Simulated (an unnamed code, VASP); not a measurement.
## Bi2Te5: VASP beside the unnamed code

File INCAR:

```
SYSTEM = Bi2Te5
PREC = Accurate
ENCUT = 600
EDIFF = 1E-6
ISMEAR = 0
SIGMA = 0.1
LREAL = .FALSE.
LASPH = .TRUE.
NELM = 80
ALGO = Normal
ISIF = 3
LWAVE = .FALSE.
LCHARG = .FALSE.
GGA = PE
IBRION = 2
NSW = 90
EDIFFG = -0.04
```

The input KPOINTS:

```
regular mesh
0
G
  2 2 6
  0 0 0
```

File POSCAR:

```
Bi2Te5
1.0
    8.7839327853      0.0000000000      0.0000000000
    0.0000000000      8.7839327853      0.0000000000
    0.0000000000      0.0000000000      3.3059970149
Bi Te
2 5
Direct
    0.5000000000      0.0000000000      0.0000000000
    0.0000000000      0.5000000000      0.0000000000
    0.7389517407      0.7389517407      0.0000000000
    0.2610482593      0.2610482593      0.0000000000
    0.2610482593      0.7389517407      0.0000000000
    0.7389517407      0.2610482593      0.0000000000
    0.5000000000      0.5000000000      0.5000000000
```

Input for the unnamed code:

```yaml
crystal:
  lattice:
    - [8.7839327853, 0.0, 0.0]
    - [0.0, 8.7839327853, 0.0]
    - [0.0, 0.0, 3.3059970149]
  atoms:
    - { symbol: Bi, position: [0.5, 0.0, 0.0] }
    - { symbol: Bi, position: [0.0, 0.5, 0.0] }
    - { symbol: Te, position: [0.7389517407, 0.7389517407, 0.0] }
    - { symbol: Te, position: [0.2610482593, 0.2610482593, 0.0] }
    - { symbol: Te, position: [0.2610482593, 0.7389517407, 0.0] }
    - { symbol: Te, position: [0.7389517407, 0.2610482593, 0.0] }
    - { symbol: Te, position: [0.5, 0.5, 0.5] }
basis:
  ecutwfc: 420
kpoints:
  mp_grid: { grid: [2, 2, 6] }
hamiltonian:
  xc: pbe
scf:
  occupations: { method: gaussian, width: 0.1 }
  lower_state_search: "off"
output:
  forces: true
  stress: true
  eigenvalues: true
relax:
  adjacent_minimum: "off"
  f_tol: 0.04
  max_steps: 70
  cell: { stress_tol: 0.4 }
```

Alike in both runs: task relaxation of cell and atoms; functional PBE; k mesh 2 × 2 × 6; occupations gaussian, width 0.1 eV; no spin polarisation.

|  | VASP | unnamed code |
| --- | --- | --- |
| version | VASP 6.6.1 | unnamed code |
| potentials or method | VASP PAW PBE potentials, release 64 (Bi_d, Te) | scalar-relativistic, plane waves, PAW |
| plane-wave cutoff (eV) | 600 | 420 |
| valence electrons in the cell | 60 | 110 |

```tsv
	VASP	unnamed code	unnamed code less VASP
gap on the k mesh at the Fermi level, each at its own relaxed structure (eV)	none	none	-
relaxed volume (Å³/atom)	37.79	37.78	-0.009
relaxed length of the cell vector where the two differ most in proportion (Å)	3.241	3.238	-0.0025
```

A gap of «none» marks a metal or a gap that the smearing closes. VASP's potentials hold 60 valence electrons a cell and the unnamed code's 110, so a difference there can come from the potentials and not from the codes.

Neither program's run includes spin-orbit coupling.

Time and hardware:

|  | VASP | unnamed code |
| --- | --- | --- |
| wall time | not given | 104 s |
| run on | 1 core | 1 thread |
| processor | Intel Xeon 6975P-C (Granite Rapids) | Arm Neoverse N1 |
| launch command | `mpirun -np 1 vasp_std > vasp.out` | `dft run input.yaml --threads 1 --pin off --max-ram 2560MiB --backend cpu --events-out ev --progress --plain --runs-dir out` |

Each time is that of a single run on a host shared with other jobs, which can slow it. The unnamed code's time covers its whole relaxation, of 4 steps. The unnamed code was a development build. These times show the scale of the cost.
